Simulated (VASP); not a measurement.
**Ba: electric field gradients with PBE**

Ba:

```
Ba
1.0
     3.88304    0.00000    0.00000
     0.00000    3.88304    0.00000
     0.00000    0.00000    3.88304
Ba
1
Direct
  0.00000 0.00000 0.00000
```

This isn't the form of Ba at room conditions, which is bcc.

```yaml
Program: VASP 6.6.1
Task: electric field gradients
Functional: PBE
Potentials_or_basis: VASP PAW PBE potentials, release 64 (Ba_sv)
Cutoff: 400 eV
k_mesh: 13 × 13 × 13
Occupations: fermi-dirac, width 0.05 eV
Spin: no spin polarisation
Dipole_correction: no
Further_INCAR_settings: ALGO = Normal; EDIFF = 1e-08; NBANDS = 11
```

```yaml
Pressure: 0.6 GPa
Band_gap_on_the_k_mesh: zero (bands 5 and 6 overlap by 0.03 eV)
Largest_electric_field_gradient_by_atom: under 0.05 V/Å² on every atom
```

Levels at points of the mesh, in eV from the Fermi level:
```csv
k point,band 2,band 3,band 4,band 5,band 6,band 7,band 8,band 9
"(0.00, 0.00, 0.00)",-13.89,-13.89,-13.89,-2.58,0.02,0.02,5.11,5.11
```

It took 17 s on 1 thread of Intel Xeon 8481C (shared host), peak memory 0.17 GiB.

Caveat: spin-orbit coupling is left out, which moves the levels of the heavy elements.
